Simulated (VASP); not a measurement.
Write the native input for VASP 6.6.1 that does the following.

```yaml
Task: single point
Functional: PBE
Potentials_or_basis: VASP PAW PBE potentials, release 64 (Fe)
Cutoff: 600 eV
k_mesh: 12 × 12 × 12
Occupations: fermi-dirac, width 0.0612256 eV
Spin: no spin polarisation
Dipole_correction: no
Further_INCAR_settings: ALGO = Normal; EDIFF = 1e-06; NBANDS = 10
```

The structure of Fe lies in POSCAR:

```
Fe
1.0
   -1.3866036848      1.3866036848      1.3866036848
    1.3866036848     -1.3866036848      1.3866036848
    1.3866036848      1.3866036848     -1.3866036848
Fe
1
Direct
    0.0000000000      0.0000000000      0.0000000000
```

The input as run:

INCAR

```
SYSTEM = Fe
PREC = Accurate
ENCUT = 600
EDIFF = 1E-6
ISMEAR = -1
SIGMA = 0.06122561905347299
LREAL = .FALSE.
LASPH = .TRUE.
NELM = 120
ALGO = Normal
ISIF = 2
LWAVE = .FALSE.
LCHARG = .FALSE.
GGA = PE
NBANDS = 10
GGA_COMPAT = .FALSE.
```

KPOINTS

```
regular mesh
0
G
  12 12 12
  0 0 0
```

Potentials or basis: VASP PAW PBE potentials, release 64 (Fe).

Run with:

```bash
$ cat potpaw_PBE.64/Fe/POTCAR > POTCAR
$ mpirun -np 1 vasp_std > vasp.out
```

Results of the run:

| Quantity | Value |
| --- | --- |
| Pressure | -4.4 GPa |
| Band gap on the k mesh | zero (band 4 reaches 7.56 eV, above the bottom of band 5 at 5.46 eV) |

Caveat: the run has no spin polarisation.

Wall time 16 s on 1 thread of Intel Xeon 8259CL, with other jobs on the host, peak memory 0.13 GiB.
